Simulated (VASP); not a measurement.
Crystal: Sn.

```
CELL_PARAMETERS angstrom
0.00000 3.23334 3.23334
3.23334 0.00000 3.23334
3.23334 3.23334 0.00000
ATOMIC_POSITIONS crystal
Sn 0.00000 0.00000 0.00000
Sn 0.25000 0.25000 0.25000
```

This isn't the form of Sn at room conditions, which is tetragonal (white tin).

Base run:

| Quantity | Value |
| --- | --- |
| Program | VASP 6.6.1 |
| Functional | PBEsol |
| Potentials or basis | VASP PAW PBE potentials, release 64 (Sn_d) |
| Cutoff | 400 eV |
| k mesh | 9 × 9 × 9 |
| Occupations | fermi-dirac, width 0.05 eV |
| Spin | no spin polarisation |

Its results: band gap on the k mesh zero (bands 14 and 15 overlap by 0.11 eV); pressure 1.5 GPa.

Problem. The run is repeated on the same cell with these changes: functional from PBEsol to r2SCAN; cutoff from 400 eV to 440 eV. What comes out?

Solution. Band gap on the k mesh zero (filled and empty bands touch); pressure 2.3 GPa.

Caveats: the PAW data sets were made with another functional, which shifts forces and pressure a little; spin-orbit coupling is left out, which moves the levels of the heavy elements.

Cost: of two timed runs behind this (inputs of 2 atoms), the shorter took 30 s of wall time and the longer 1.8 min, on one MPI rank of Intel Xeon (Emerald Rapids). Launch command: `mpirun -np 1 vasp_std > vasp.out`. The hosts were shared with other jobs, which can slow a run.
